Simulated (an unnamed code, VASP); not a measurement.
# NbTe in VASP and in the unnamed code

File INCAR:

```
  PREC = Accurate
  ENCUT = 520
  EDIFF = 1E-6
  ISMEAR = 0
  SIGMA = 0.05
  LREAL = False
  LASPH = True
  NELM = 150
  ALGO = Normal
  ISIF = 2
  LWAVE = False
  LCHARG = False
  ISPIN = 2
  MAGMOM = 1.66 0
  LORBIT = 11
  LMAXMIX = 4
  GGA = PE
  NBANDS = 20
```

File KPOINTS:

```
Automatic mesh
0
Gamma
  10 10 10
```

File POSCAR:

```
NbTe
1.0
    0.0000000000      3.1846619175      3.1846619175
    3.1846619175      0.0000000000      3.1846619175
    3.1846619175      3.1846619175      0.0000000000
Nb Te
1 1
Direct
    0.0031400507      0.0031400507     -0.0031400507
    0.2500000000      0.2500000000      0.2500000000
```

Input for the unnamed code:

```yaml
crystal:
  lattice:
    - [0.0, 3.1846619175, 3.1846619175]
    - [3.1846619175, 0.0, 3.1846619175]
    - [3.1846619175, 3.1846619175, 0.0]
  atoms:
    - { symbol: Nb, position: [0.0031400507, 0.0031400507, -0.0031400507], spin: 1.66 }
    - { symbol: Te, position: [0.25, 0.25, 0.25] }
basis:
  ecutwfc: 420
  ecutrho_ratio: 4
kpoints:
  mp_grid: { grid: [10, 10, 10] }
hamiltonian:
  xc: pbe
scf:
  occupations: { method: gaussian, width: 0.05 }
  lower_state_search: "off"
output:
  forces: true
  stress: true
  eigenvalues: true
  populations: true
magnetization:
  spin_polarized: true
checkpoint:
  read: start.run
  write: ck
  compress: false
  write_wavefunctions: false
  write_every: 100000
```

Alike in both runs: task single point; functional PBE; k mesh 10 × 10 × 10; occupations gaussian, width 0.05 eV; collinear spin.

|  | VASP | unnamed code |
| --- | --- | --- |
| version | VASP 6.6.1 | unnamed code |
| potentials or method | VASP PAW PBE potentials, release 64 (Nb_sv, Te), cutoff 520 eV | scalar-relativistic, plane waves, PAW |
| valence electrons in the cell | 19 | 29 |

VASP gave:

| Property | Result |
| --- | --- |
| pressure (GPa) | -0.1 |
| traceless stress, the component that is largest in VASP (GPa) | 0.57 |
| rms of the force components (eV/Å) | 0.092 |
| net moment per atom (μB) | 1.11 |
| size of the moment on the site where the two differ most (μB) | 1.59 |

Problem. Estimate the unnamed code's values.

Solution. Pressure (GPa): 0.0; traceless stress, the component that is largest in VASP (GPa): 0.57; rms of the force components (eV/Å): 0.092; net moment per atom (μB): 1.11; size of the moment on the site where the two differ most (μB): 1.50.

Site moments also hang on the region over which each program counts them. Atom by atom the forces differ by 0.000 eV/Å (rms over components). With one functional, cell and mesh, what is left measures potentials, basis and numerics. VASP's potentials hold 19 valence electrons a cell and the unnamed code's 29, so a difference there can come from the potentials and not from the codes.

Spin-orbit coupling is off throughout.
